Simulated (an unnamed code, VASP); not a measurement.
Two plane-wave programs on ZrO2

Contents of INCAR:

```
PREC     = Accurate       # precision mode
ENCUT    = 600            # plane-wave cutoff, eV
EDIFF    = 1E-6           # SCF threshold, eV
ISMEAR   = 0              # smearing method
SIGMA    = 0.05           # smearing width, eV
LREAL    = F              # projectors in reciprocal space
LASPH    = T              # aspherical terms in the spheres
NELM     = 120            # most SCF steps
ALGO     = Normal         # electronic algorithm
ISIF     = 2              # what is computed and relaxed
LWAVE    = F              # write WAVECAR
LCHARG   = F              # write CHGCAR
GGA      = PE             # functional
NBANDS   = 19             # bands
GGA_COMPAT= F
```

File KPOINTS:

```
Automatic mesh
0
Gamma
  8 8 8
```

POSCAR

```
ZrO2
1.0
    0.0000000000      2.6944216728      2.5270980870
    2.6944216728      0.0000000000      2.5270980870
    2.6944216728      2.6944216728      0.0000000000
Zr O
1 2
Direct
    0.0000000000      0.0000000000      0.0000000000
    0.2500000000      0.2500000000      0.2500000000
    0.7500000000      0.7500000000      0.7500000000
```

Input for the unnamed code:

```yaml
crystal:
  lattice:
    - [0.0, 2.6944216728, 2.527098087]
    - [2.6944216728, 0.0, 2.527098087]
    - [2.6944216728, 2.6944216728, 0.0]
  atoms:
    - { symbol: Zr, position: [0.0, 0.0, 0.0] }
    - { symbol: O, position: [0.25, 0.25, 0.25] }
    - { symbol: O, position: [0.75, 0.75, 0.75] }
basis:
  ecutwfc: 520.0
kpoints:
  mp_grid: { grid: [8, 8, 8] }
hamiltonian:
  xc: pbe
scf:
  occupations: { method: gaussian, width: 0.05 }
output:
  forces: true
  stress: true
  eigenvalues: true
```

Alike in both runs: task single point; functional PBE; k mesh 8 × 8 × 8; occupations gaussian, width 0.05 eV; no spin polarisation.

|  | VASP | unnamed code |
| --- | --- | --- |
| version | VASP 6.6.1 | unnamed code |
| potentials or method | VASP PAW PBE potentials, release 64 (Zr_sv, O), cutoff 600 eV | scalar-relativistic, plane waves, PAW |
| valence electrons in the cell | 24 | 24 |

The unnamed code gave:

| Item | Value |
| --- | --- |
| gap on the k mesh at the Fermi level (eV) | 2.35 |
| least direct gap on the mesh (eV) | 2.76 |
| pressure (GPa) | -17.6 |
| traceless stress, the component that is largest in VASP (GPa) | 16.03 |

Problem. What did VASP give for the same quantities?

Solution. gap on the k mesh at the Fermi level (eV): 2.34; least direct gap on the mesh (eV): 2.75; pressure (GPa): -17.7; traceless stress, the component that is largest in VASP (GPa): 16.02.

Time and hardware:

|  | unnamed code | VASP |
| --- | --- | --- |
| wall time | 2 s | not given |
| run on | 1 thread | 1 core |
| processor | Arm Neoverse V2 | Intel Xeon Platinum 8488C (Sapphire Rapids) |
| launch command | `dft run input.yaml --threads 1 --pin off --max-ram 2048MiB --backend cpu --events-out ev --progress --plain --runs-dir out` | `mpirun -np 1 vasp_std > vasp.out` |

Each time is that of a single run on a host shared with other jobs, which can slow it. A time includes anything else that the run computed. The unnamed code was a development build. These times show the scale of the cost.
